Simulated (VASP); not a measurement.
# NaF (Pm-3m) in VASP: a series of runs, part 2 of 2

VASP 6.6.1. Earlier steps stand in the parts before.

**4. Relaxation of cell and atoms, PBEsol, target pressure 88 GPa, at which the enthalpy is minimised**

Input file INCAR:

```
SYSTEM = NaF
ALGO     = Normal         ! electronic algorithm
EDIFF    = 1E-7           ! SCF threshold, eV
EDIFFG   = -0.002         ! ionic threshold
ENCUT    = 600            ! plane-wave cutoff, eV
GGA      = PS             ! functional
GGA_COMPAT= .FALSE.      
IBRION   = 2              ! ionic algorithm
ISIF     = 3              ! what is computed and relaxed
ISMEAR   = 0              ! smearing method
LASPH    = .TRUE.         ! aspherical terms in the spheres
LCHARG   = .FALSE.        ! write CHGCAR
LREAL    = .FALSE.        ! projectors in reciprocal space
LWAVE    = .FALSE.        ! write WAVECAR
NELM     = 120            ! most SCF steps
NELMIN   = 4            
NSW      = 80             ! ionic steps
PREC     = Accurate       ! precision mode
PSTRESS  = 880.0        
SIGMA    = 0.01           ! smearing width, eV
```

Input file KPOINTS:

```
k-points
0
G
  10 10 10
  0 0 0
```

Input file POSCAR:

```
NaF
1.0
    2.3785193017      0.0000000000      0.0000000000
    0.0000000000      2.3785193017      0.0000000000
    0.0000000000      0.0000000000      2.3785193017
Na F
1 1
Direct
    0.0000000000      0.0000000000      0.0000000000
    0.5000000000      0.5000000000      0.5000000000
```

Potentials or basis: VASP PAW PBE potentials, release 64 (Na_pv, F).

Started as:

```sh
$ cat potpaw_PBE.64/Na_pv/POTCAR potpaw_PBE.64/F/POTCAR > POTCAR
$ mpirun -np 1 vasp_std > vasp.out
```

OUTCAR:

```text
SYSTEM = NaF
   EDIFF = 1E-7
   EDIFFG = -0.002
   ENCUT = 600
   GGA = PS
   IBRION = 2
   ISIF = 3
   ISMEAR = 0
   LASPH = .TRUE.
   LREAL = .FALSE.
   NELM = 120
   NELMIN = 4
   NSW = 80
   PREC = Accurate
   PSTRESS = 880.0

 ion  position               nearest neighbor table
   1  0.000  0.000  0.000-   2 2.06   2 2.06   2 2.06   2 2.06   2 2.06   2 2.06   2 2.06   2 2.06

   2  0.500  0.500  0.500-   1 2.06   1 2.06   1 2.06   1 2.06   1 2.06   1 2.06   1 2.06   1 2.06

  LATTYP: Found a simple cubic cell.
 ALAT       =     2.3785193017

  Lattice vectors:

 A1 = (   2.3785193017,   0.0000000000,   0.0000000000)
 A2 = (   0.0000000000,   2.3785193017,   0.0000000000)
 A3 = (   0.0000000000,   0.0000000000,   2.3785193017)

Analysis of symmetry for initial positions (statically):
=====================================================================
 Subroutine PRICEL returns:
[... 268 lines left out ...]
      1     -18.6319      2.00000
      2     -16.2576      2.00000
      3     -16.2576      2.00000
      4     -16.2576      2.00000
      5       2.5994      2.00000
      6       2.5994      2.00000
      7       2.5994      2.00000
      8      13.5980      0.00000
      9      20.5059      0.00000
     10      20.5059      0.00000
     11      35.9237      0.00000
[... 309 lines left out ...]
 k-point    24 :       0.3000    0.1000    0.1000
  band No.  band energies     occupation
      1     -19.1565      2.00000
      2     -16.3640      2.00000
      3     -16.2448      2.00000
      4     -15.3757      2.00000
      5      -0.1904      2.00000
      6       2.3245      2.00000
      7       2.3247      2.00000
      8      17.0461      0.00000
      9      21.8348      0.00000
     10      22.9722      0.00000
     11      31.2184      0.00000

 [... further k-points ...]

------------------------ aborting loop because EDIFF is reached ----------------------------------------

  FORCE on cell =-STRESS in cart. coord.  units (eV):
  Direction    XX          YY          ZZ          XY          YZ          ZX
  --------------------------------------------------------------------------------------
  -------------------------------------------------------------------------------------
  Total        7.4362928      7.4362928      7.4362928      0.0000000      0.0000000      0.0000000
  in kB      880.1458049    880.1458049    880.1458049      0.0000000      0.0000000      0.0000000
  external PRESSURE =       0.1458049 kB  Pullay stress =     880.0000000 kB
[... 21 lines left out ...]
  energy  without entropy=       -6.9623257277  energy(sigma->0) =       -6.96232573

  enthalpy is  TOTEN    =         0.4727351855 eV   P V=        7.4350609131

 reached required accuracy - stopping structural energy minimisation
```

CONTCAR:

```text
NaF
   1.00000000000000
     2.3832566511632391    0.0000000000000000    0.0000000000000000
    -0.0000000000000000    2.3832566511632391    0.0000000000000000
    -0.0000000000000000   -0.0000000000000000    2.3832566511632391
  Na              F
     1     1
Direct
     0.0000000000000000    0.0000000000000000    0.0000000000000000
     0.5000000000000000    0.5000000000000000    0.5000000000000000

  0.00000000E+00  0.00000000E+00  0.00000000E+00
  0.00000000E+00  0.00000000E+00  0.00000000E+00
```

Wall time 14 s (1 thread of AMD EPYC 7R13 (Zen 3), shared host); peak memory 0.09 GiB.

What came out:

```yaml
Free_energy: -6.9623 eV
Relaxed_volume: 6.77 Å³/atom
Relaxed_cell: a = 2.383 Å, b = 2.383 Å, c = 2.383 Å, α = 90.00°, β = 90.00°, γ = 90.00°
Space_group_after_relaxing_to_0.1_Å: Pm-3m (No. 221)
Energy_change_on_relaxing_the_run_minimises_the_enthalpy: -22.4 meV/atom
Ionic_steps: 3
Pressure_after_relaxing: 88.0 GPa
Band_gap_on_the_k_mesh: 10.45 eV (least direct gap 11.00 eV)
```

The path:
```csv
step,energy change (eV),largest force (eV/Å),pressure (GPa),volume (Å³)
1,0.0000,0.0000,90.29,13.46
2,-0.1030,0.0000,85.01,13.64
3,-0.0448,0.0000,88.01,13.54
```

Final structure:
```cif
data_structure
_symmetry_space_group_name_H-M 'P 1'
_symmetry_Int_Tables_number 1
_cell_length_a 2.3833
_cell_length_b 2.3833
_cell_length_c 2.3833
_cell_angle_alpha 90.000
_cell_angle_beta 90.000
_cell_angle_gamma 90.000
_cell_volume 13.54
loop_
_atom_site_label
_atom_site_type_symbol
_atom_site_fract_x
_atom_site_fract_y
_atom_site_fract_z
_atom_site_occupancy
Na1 Na 0.00000 0.00000 0.00000 1
F1 F 0.50000 0.50000 0.50000 1
```

Caveat: the cell is relaxed towards a set pressure, so the run minimises the enthalpy, not the energy; the PAW data sets were made with another functional, which shifts forces and pressure a little. A k mesh can miss the band edges.

**5. Relaxation of cell and atoms, PBEsol, target pressure 88 GPa, at which the enthalpy is minimised**

This run uses another cell than the first one, of 11.49 Å³/atom.

Input file INCAR:

```
PREC = Accurate
ENCUT = 600
EDIFF = 1E-7
ISMEAR = 0
SIGMA = 0.1
LREAL = False
LASPH = True
NELM = 120
ALGO = Normal
ISIF = 3
LWAVE = False
LCHARG = False
GGA = PS
IBRION = 2
NSW = 80
EDIFFG = -0.05
PSTRESS = 880.0
GGA_COMPAT = False
NELMIN = 4
```

Input file KPOINTS:

```
regular mesh
0
Gamma
  8 8 8
```

Input file POSCAR:

```
NaF
1.0
    2.8428935100      0.0000000000      0.0000000000
    0.0000000000      2.8428935100      0.0000000000
    0.0000000000      0.0000000000      2.8428935100
Na F
1 1
Direct
    0.0000000000      0.0000000000      0.0000000000
    0.5000000000      0.5000000000      0.5000000000
```

Started as:

```sh
$ cat potpaw_PBE.64/Na_pv/POTCAR potpaw_PBE.64/F/POTCAR > POTCAR
$ mpirun -np 1 vasp_std > vasp.out
```

Wall time 28 s (1 thread of AMD EPYC 7R13 (Zen 3), shared host); peak memory 0.11 GiB.

It converged, with:

* Free energy: -6.9937 eV
* Relaxed volume: 6.77 Å³/atom
* Relaxed cell: a = 2.384 Å, b = 2.384 Å, c = 2.384 Å, α = 90.00°, β = 90.00°, γ = 90.00°
* Space group after relaxing (to 0.1 Å): Pm-3m (No. 221)
* Energy change on relaxing (the run minimises the enthalpy): +744.9 meV/atom
* Ionic steps: 5
* Pressure after relaxing: 88.4 GPa
* Band gap on the k mesh: 10.45 eV (least direct gap 11.00 eV)

Step by step:
| step | energy change (eV) | largest force (eV/Å) | pressure (GPa) | volume (Å³) |
| --- | --- | --- | --- | --- |
| 1 | 0.0000 | 0.0000 | -1.56 | 22.98 |
| 2 | 12.4559 | 0.0000 | 744.42 | 7.55 |
| 3 | 1.0105 | 0.0000 | 63.49 | 14.56 |
| 4 | 1.2581 | 0.0000 | 76.36 | 13.99 |
| 5 | 1.4897 | 0.0000 | 88.36 | 13.54 |

Final structure:
```cif
data_structure
_symmetry_space_group_name_H-M 'P 1'
_symmetry_Int_Tables_number 1
_cell_length_a 2.3836
_cell_length_b 2.3836
_cell_length_c 2.3836
_cell_angle_alpha 90.000
_cell_angle_beta 90.000
_cell_angle_gamma 90.000
_cell_volume 13.54
loop_
_atom_site_label
_atom_site_type_symbol
_atom_site_fract_x
_atom_site_fract_y
_atom_site_fract_z
_atom_site_occupancy
Na1 Na 0.00000 0.00000 0.00000 1
F1 F 0.50000 0.50000 0.50000 1
```

Levels at points of the mesh, in eV from the valence-band top:
| k point | band 4 | band 5 | band 6 | band 7 | band 8 | band 9 | band 10 | band 11 |
| --- | --- | --- | --- | --- | --- | --- | --- | --- |
| (0.00, 0.00, 0.00) | -19.41 | -0.55 | -0.55 | -0.55 | 10.45 | 17.36 | 17.36 | 32.77 |
| (0.50, 0.00, 0.00) | -18.15 | -4.84 | -0.46 | -0.46 | 15.56 | 17.34 | 23.43 | 24.49 |
| (0.50, 0.50, 0.00) | -19.17 | -3.24 | -3.24 | 0.00 | 14.87 | 19.62 | 21.23 | 21.23 |
| (0.50, 0.50, 0.50) | -19.47 | -3.41 | -3.41 | -3.41 | 18.20 | 18.20 | 18.20 | 25.42 |

Caveat: the cell is relaxed towards a set pressure, so the run minimises the enthalpy, not the energy; the volume moved by over 15 % at a fixed basis, so the end points are rough; the PAW data sets were made with another functional, which shifts forces and pressure a little. A k mesh can miss the band edges.

**6. Overview**

```tsv
task	cell	k mesh	smearing	gap on the mesh (eV)	pressure (GPa)
single point	a = 2.379 Å, 2 atoms	10 × 10 × 10	gaussian 0.02 eV	10.53	90.4
relaxation of cell and atoms	relaxed to 88 GPa from a = 2.379 Å, 2 atoms	8 × 8 × 8	gaussian 0.1 eV	10.45	88.0
relaxation of cell and atoms	relaxed to 88 GPa from a = 2.379 Å, 2 atoms	10 × 10 × 10	gaussian 0.01 eV	10.45	88.0
relaxation of cell and atoms	relaxed to 88 GPa from a = 2.843 Å, 2 atoms	8 × 8 × 8	gaussian 0.1 eV	10.45	88.4
```

Alike in all rows: level PBEsol; potentials or basis VASP PAW PBE potentials, release 64 (Na_pv, F); no spin polarisation; cutoff (eV) 600.

Caveats: the PAW data sets were made with another functional, which shifts forces and pressure a little; the cell is relaxed towards a set pressure, so the run minimises the enthalpy, not the energy (at least some runs); the cell stands under pressure (at least some runs); the volume moved by over 15 % at a fixed basis, so the end points are rough (at least some runs).

Total energies depend on the potentials used, so only differences within one code and one set of settings carry meaning.
